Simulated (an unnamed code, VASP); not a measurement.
BaTiO3 in VASP and in the unnamed code

Contents of INCAR:

```
PREC = Accurate
ENCUT = 520
EDIFF = 1E-7
ISMEAR = -1
SIGMA = 0.03
LREAL = F
LASPH = T
NELM = 80
ALGO = Normal
ISIF = 2
LWAVE = F
LCHARG = F
GGA = PE
NBANDS = 28
```

Contents of KPOINTS:

```
regular mesh
0
Gamma
  7 7 7
```

File POSCAR:

```
BaTiO3
1.0
    3.9998000000      0.0599970000      0.0599970000
    0.0599970000      3.9998000000      0.0599970000
    0.0602700000      0.0602700000      4.0180000000
Ba Ti O
1 1 3
Direct
    0.0000000000      0.0000000000      0.0000000000
    0.5000000000      0.5000000000      0.5000000000
    0.5000000000      0.5000000000      0.0000000000
    0.5000000000      0.0000000000      0.5000000000
    0.0000000000      0.5000000000      0.5000000000
```

Input for the unnamed code:

```yaml
crystal:
  lattice:
    - [3.9998, 0.059997, 0.059997]
    - [0.059997, 3.9998, 0.059997]
    - [0.06027, 0.06027, 4.018]
  atoms:
    - { symbol: Ba, position: [0.0, 0.0, 0.0] }
    - { symbol: Ti, position: [0.5, 0.5, 0.5] }
    - { symbol: O, position: [0.5, 0.5, 0.0] }
    - { symbol: O, position: [0.5, 0.0, 0.5] }
    - { symbol: O, position: [0.0, 0.5, 0.5] }
kpoints:
  mp_grid: { grid: [7, 7, 7] }
  band_path:
    path:
      - [0.0, 0.0, 0.0]
      - [0.4857550193, -0.4857550193, 0.0]
      - [-0.4857550193, -0.5142449807, 0.0]
      - [-0.5, -0.5, 0.0]
      - [0.0, 0.0, 0.0]
      - [-0.5, -0.5, -0.5]
      - [-0.4715745629, -0.5284254371, -0.5]
      - [0.4715745629, -0.4715745629, -0.5]
      - [0.0, 0.0, -0.5]
    npoints: 5
scf:
  occupations: { method: fermi_dirac, width: 0.03 }
hamiltonian:
  xc: pbe
  pseudopotentials: { kind: all_electron, lapw: { basis_error: 0.001 } }
output:
  forces: true
  stress: true
  eigenvalues: true
```

Change from the starting cell: equal xy, yz and zx shear strains of +3 %.

Alike in both runs: task single point; functional PBE; k mesh 7 × 7 × 7; occupations fermi-dirac, width 0.03 eV; no spin polarisation.

```csv
,VASP,unnamed code
version,VASP 6.6.1,unnamed code
potentials or method,"VASP PAW PBE potentials, release 64 (Ba_sv, Ti_sv, O), cutoff 520 eV","all-electron LAPW, scalar-relativistic"
```

```tsv
	VASP	unnamed code	unnamed code less VASP
gap on the k mesh at the Fermi level (eV)	1.70	1.74	+0.044
pressure (GPa)	3.7	1.9	-1.78
traceless stress, the component that is largest in VASP (GPa)	-3.72	-3.61	+0.119
```

The unnamed code ran all-electron here, and VASP with PAW potentials.

Spin-orbit coupling is off throughout.

Cost of the runs:

- unnamed code: 42 s of wall time on 2 threads of an Intel Xeon 6975P-C (Granite Rapids), started by `dft run input.yaml --threads 2 --pin off --max-ram 6144MiB --backend cpu --events-out ev --progress --plain --runs-dir out`.

Each time is that of a single run on a host shared with other jobs, which can slow it. A run may also have computed things that aren't shown. The unnamed code was a development build. These times show the scale of the cost.
